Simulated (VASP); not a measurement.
BAs:

```
B As
1.0
    -0.03588    2.39187    2.39187
     2.39187   -0.03588    2.39187
     2.35599    2.35599    0.00000
B As
1 1
Direct
  0.99879 0.99879 0.00121
  0.25121 0.25121 0.24879
```

This cell differs from its parent crystal: shear xy strain -3.0%.

Base run:

- Program: VASP 6.6.1
- Functional: HSE06
- Potentials or basis: VASP PAW PBE potentials, release 64 (B, As)
- Cutoff: 520 eV
- k mesh: 6 × 6 × 6
- Occupations: gaussian, width 0.01 eV
- Spin: no spin polarisation

Its results: band gap on the k mesh 1.68 eV (least direct gap 3.75 eV); pressure -1.1 GPa; largest force 0.009 eV/Å.

**Question.** The run is repeated on the same cell with these changes: functional from HSE06 to PBE; further incar settings from ALGO = Normal; EDIFF = 1e-06; NBANDS = 11 to ALGO = Normal; EDIFF = 1e-07; NBANDS = 11. What comes out?

**Answer.** Band gap on the k mesh 1.01 eV (least direct gap 2.92 eV); pressure 3.0 GPa; largest force 0.027 eV/Å.

Caveats: the PAW data sets were made with another functional, which shifts forces and pressure a little (at least some runs).

A k mesh can miss the band edges.

Wall times with 2 atoms in the input: PBE single point, 21 s on one MPI rank of Intel Xeon Platinum 8488C (Sapphire Rapids); HSE06 single point, 40 min on one MPI rank of Intel Xeon 8259CL. Launch command: `mpirun -np 1 vasp_std > vasp.out`. Each time covers all that its run computed. The hosts were shared with other jobs.
